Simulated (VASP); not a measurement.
# CoPtO2 (R-3m) in VASP: relaxation of shape and atoms at fixed volume with PBE

Aim: the relaxation of shape and atoms at fixed volume of CoPtO2 with PBE.

Everything below comes from runs of VASP 6.6.1. Logs are shortened: lines on timing, memory, paths and dates and some standing lists are left out, and cuts for length are marked.

## 1. The cell of the first run

The structure is trigonal, space group R-3m (No. 166). The conventional cell has a = 2.896 Å, b = 2.896 Å, c = 18.089 Å, α = 90.00°, β = 90.00°, γ = 120.00°. Within 2.6 Å of Co (site symmetry -3m) lie 6 O at 1.94 Å. Pt (site symmetry -3m) has 2 O at 2.04 Å within 2.7 Å. O (site symmetry 3m) has 3 Co at 1.94 Å and 1 Pt at 2.04 Å and 3 O at 2.58 Å within 2.6 Å.

## 2. Relaxation of shape and atoms at fixed volume, PBE (10.95 Å³/atom)

Input file INCAR:

```
PREC = Accurate ; ENCUT = 600
EDIFF = 1E-7 ; ISMEAR = 0
SIGMA = 0.05 ; LREAL = False
LASPH = True ; NELM = 120
ALGO = Normal ; ISIF = 4
LWAVE = False ; LCHARG = False
GGA = PE ; IBRION = 2
NSW = 60 ; EDIFFG = -0.01
GGA_COMPAT = False ; NELMIN = 4
```

Input file KPOINTS:

```
regular mesh
0
Gamma
  14 14 14
```

Input file POSCAR:

```
CoPtO2
1.0
    1.4480240428      0.8360170709      6.0296071103
   -1.4480240428      0.8360170709      6.0296071103
    0.0000000000     -1.6720341418      6.0296071103
Co Pt O
1 1 2
Direct
    0.5000000000      0.5000000000      0.5000000000
    0.0000000000      0.0000000000      0.0000000000
    0.8874854202      0.8874854202      0.8874854202
    0.1125145798      0.1125145798      0.1125145798
```

Potentials or basis: VASP PAW PBE potentials, release 64 (Co, Pt, O).

On the command line:

```sh
$ cat potpaw_PBE.64/Co/POTCAR potpaw_PBE.64/Pt/POTCAR potpaw_PBE.64/O/POTCAR > POTCAR
$ mpirun -np 1 vasp_std > vasp.out
```

OUTCAR:

```text
PREC = Accurate
   ENCUT = 600
   EDIFF = 1E-7
   ISMEAR = 0
   LREAL = False
   LASPH = True
   NELM = 120
   ISIF = 4
   GGA = PE
   IBRION = 2
   NSW = 60
   EDIFFG = -0.01
   NELMIN = 4

 ion  position               nearest neighbor table
   1  0.500  0.500  0.500-   4 1.94   3 1.94   4 1.94   4 1.94   3 1.94   3 1.94
   2  0.000  0.000  0.000-   3 2.04   4 2.04
   3  0.887  0.887  0.887-   1 1.94   1 1.94   1 1.94   2 2.04
   4  0.113  0.113  0.113-   1 1.94   1 1.94   1 1.94   2 2.04

  LATTYP: Found a trigonal (rhomboedric) cell.
 ALAT       =     6.2571447223
 COS(alpha) =     0.8928902165

  Lattice vectors:

 A1 = (   1.4480240428,   0.8360170709,   6.0296071103)
 A2 = (  -1.4480240428,   0.8360170709,   6.0296071103)
 A3 = (   0.0000000000,  -1.6720341418,   6.0296071103)

Analysis of symmetry for initial positions (statically):
=====================================================================
 Subroutine PRICEL returns:
 Original cell was already a primitive cell.

 Routine SETGRP: Setting up the symmetry group for a
 trigonal (rhombohedral) supercell.

 Subroutine GETGRP returns: Found 12 space group operations
 (whereof 12 operations were pure point group operations)
 out of a pool of 12 trial point group operations.

The static configuration has the point symmetry D_3d.

Analysis of symmetry for dynamics (positions and initial velocities):
=====================================================================
 Subroutine PRICEL returns:
 Original cell was already a primitive cell.

 Routine SETGRP: Setting up the symmetry group for a
 trigonal (rhombohedral) supercell.

 Subroutine GETGRP returns: Found 12 space group operations
 (whereof 12 operations were pure point group operations)
 out of a pool of 12 trial point group operations.

The dynamic configuration has the point symmetry D_3d.

 Subroutine INISYM returns: Found 12 space group operations
 (whereof 12 operations are pure point group operations),
 and found     1 'primitive' translations

----------------------------------------------------------------------------------------

                                     Primitive cell

  volume of cell :      43.7957

  direct lattice vectors                    reciprocal lattice vectors
[... 98 lines left out ...]
   ISYM   =      2    0-nonsym 1-usesym 2-fastsym
   POTIM  = 0.5000    time-step for ionic-motion
   TEBEG  =    0.0;   TEEND  =   0.0 temperature during run
   PSTRESS=    0.0 pullay stress
   NELECT =      31.0000    total number of electrons
   NUPDOWN=      -1.0000    fix difference up-down
   EMIN   =  10.00;   EMAX   =-10.00  energy-range for DOS
   EFERMI =   0.00;   METHOD = LEGACY
   ISMEAR =     0;   SIGMA  =   0.05  broadening in eV -4-tet -1-fermi 0-gaus
   EFERMI_NEDOS =   21; number of points for ismear=-14 and -15
   IALGO  =     38    algorithm
   IMIX   =      4    mixing-type and parameters
     AMIX     =   0.40;   BMIX     =  1.00
     AMIX_MAG =   1.60;   BMIX_MAG =  1.00
  volume/ion in A,a.u.               =      10.95        73.89
  Fermi-wavevector in a.u.,A,eV,Ry     =   1.458988  2.757087 28.961980  2.128645
  Thomas-Fermi vector in A             =   2.575608
   LORBIT       =      0    0 simple, 1 ext, 2 COOP (PROOUT), +10 PAW based schemes
   GGA     = PE    functional components
   LHFCALC =     F    Hartree Fock is set to
   AEXX    =    0.0000 exact exchange contribution
   IVDW    =     0    specifies the selected vdW correction
   LEPSILON=     F    determine dielectric tensor
   LRPA    =     F    only Hartree local field effects (RPA)
 conjugate gradient relaxation of ions
 non-spin polarized calculation
 Gauss-broadening in eV      SIGMA  =   0.05
  energy-cutoff  :      600.00
  volume of cell :       43.80
 maximum number of plane-waves:      1482
 NGX is ok and might be reduce to    50
   NGX = 25   NGY = 25   NGZ = 25

--------------------------------------- Ionic step        1  -------------------------------------------

 number of electron      31.0000004 magnetization

 Free energy of the ion-electron system (eV)
  ---------------------------------------------------
  ext. energy  EPLUGINS =         0.00000000
  ---------------------------------------------------
  free energy    TOTEN  =       -26.41611961 eV

  energy without entropy =      -26.41485993  energy(sigma->0) =      -26.41548977

------------------------ aborting loop because EDIFF is reached ----------------------------------------

  FORCE on cell =-STRESS in cart. coord.  units (eV):
  Direction    XX          YY          ZZ          XY          YZ          ZX
  --------------------------------------------------------------------------------------
  -------------------------------------------------------------------------------------
  Total       -2.1816680     -2.1816680     -2.5188303     -0.0000000     -0.0000000      0.0000000
  in kB      -79.8119765    -79.8119765    -92.1463857     -0.0000000     -0.0000000      0.0000000
  external PRESSURE =     -83.9234462 kB  Pullay stress =       0.0000000 kB
[... 101 lines left out ...]
--------------------------------------- Ionic step        4  -------------------------------------------

 number of electron      31.0000003 magnetization

 Free energy of the ion-electron system (eV)
  ---------------------------------------------------
  ext. energy  EPLUGINS =         0.00000000
  ---------------------------------------------------
  free energy    TOTEN  =       -26.41655889 eV

  energy without entropy =      -26.41526801  energy(sigma->0) =      -26.41591345

 E-fermi :   7.7996     XC(G=0): -12.2982

 val. band max:        7.7972166358   @ k =  -0.2143  -0.2857   0.1429
 cond. band min:       7.8041402325   @ k =  -0.4286  -0.4286   0.0714
 fundamental gap:      0.0069235968
 Fermi energy:         7.7995732661

 k-point     1 :       0.0000    0.0000    0.0000
  band No.  band energies     occupation
      1     -13.2614      2.00000
      2     -11.5244      2.00000
      3      -1.2825      2.00000
      4       1.2239      2.00000
      5       1.6423      2.00000
      6       1.6423      2.00000
[... 505 lines left out ...]
      6       2.1019      2.00000
[... 11 lines left out ...]
     18       9.0202      0.00000
     19      11.0134      0.00000

 [... further k-points ...]

------------------------ aborting loop because EDIFF is reached ----------------------------------------

  FORCE on cell =-STRESS in cart. coord.  units (eV):
  Direction    XX          YY          ZZ          XY          YZ          ZX
  --------------------------------------------------------------------------------------
  -------------------------------------------------------------------------------------
  Total       -2.2387441     -2.2387441     -2.2384881     -0.0000000      0.0000000      0.0000000
  in kB      -81.8999921    -81.8999921    -81.8906271     -0.0000000      0.0000000      0.0000000
  external PRESSURE =     -81.8968704 kB  Pullay stress =       0.0000000 kB
[... 19 lines left out ...]
  FREE ENERGIE OF THE ION-ELECTRON SYSTEM (eV)
  ---------------------------------------------------
  free  energy   TOTEN  =       -26.4165588864 eV

  energy  without entropy=      -26.4152680058  energy(sigma->0) =      -26.41591345

 reached required accuracy - stopping structural energy minimisation
```

OSZICAR:

```text
N       E                     dE             d eps       ncg     rms          rms(c)
DAV:   1     0.284686665708E+03    0.28469E+03   -0.17115E+04 10976   0.199E+03
DAV:   2     0.617052673057E+00   -0.28407E+03   -0.26704E+03 11767   0.429E+02
DAV:   3    -0.305267162653E+02   -0.31144E+02   -0.29471E+02 13107   0.153E+02
[... 36 lines left out ...]
DAV:   2    -0.264165804255E+02   -0.58013E-04   -0.63817E-04 13034   0.316E-01    0.613E-02
DAV:   3    -0.264165651615E+02    0.15264E-04   -0.82046E-05 13116   0.238E-01    0.328E-02
DAV:   4    -0.264165596982E+02    0.54633E-05   -0.15183E-05 14015   0.103E-01    0.192E-02
DAV:   5    -0.264165589568E+02    0.74134E-06   -0.31586E-06 16808   0.342E-02    0.194E-03
DAV:   6    -0.264165588864E+02    0.70426E-07   -0.23280E-07  8216   0.536E-03
   4 F= -.26416559E+02 E0= -.26415913E+02  d E =-.517758E-04
```

Wall time 30 min (1 thread of Intel Xeon 6975P-C (Granite Rapids), shared host); peak memory 0.64 GiB.

What came out:

| Property | Result |
| --- | --- |
| Free energy | -26.4166 eV |
| Energy gained by relaxing | 0.1 meV/atom |
| Ionic steps | 4 |
| Pressure after relaxing | -8.2 GPa |
| Band gap on the k mesh | zero (an odd number of electrons rules out a gap without spin polarisation) |

Step by step:
| step | energy change (eV) | largest force (eV/Å) | pressure (GPa) | volume (Å³) |
| --- | --- | --- | --- | --- |
| 1 | 0.0000 | 0.0063 | -8.39 | 43.80 |
| 2 | -0.0004 | 0.0389 | -8.19 | 43.80 |
| 3 | -0.0004 | 0.0336 | -8.24 | 43.80 |
| 4 | -0.0004 | 0.0015 | -8.19 | 43.80 |

Final structure:
```yaml
crystal:
  lattice:
    - [1.44987, 0.83708, 6.01430]
    - [-1.44987, 0.83708, 6.01430]
    - [0.00000, -1.67416, 6.01430]
  atoms:
    - { symbol: Co, position: [0.50000, 0.50000, 0.50000] }
    - { symbol: Pt, position: [0.00000, 0.00000, 0.00000] }
    - { symbol: O, position: [0.88738, 0.88738, 0.88738] }
    - { symbol: O, position: [0.11262, 0.11262, 0.11262] }
```

Caveat: spin-orbit coupling is left out, which moves the levels of the heavy elements; an odd number of electrons without spin polarisation forces a metal; a magnetic or distorted state may lie lower; the run has no spin polarisation; semilocal functionals often make such compounds metallic where correlation or magnetic order opens a gap, which also shifts bond lengths. Spin polarisation is off, so any magnetic state and its effect on volume and gap are missing.
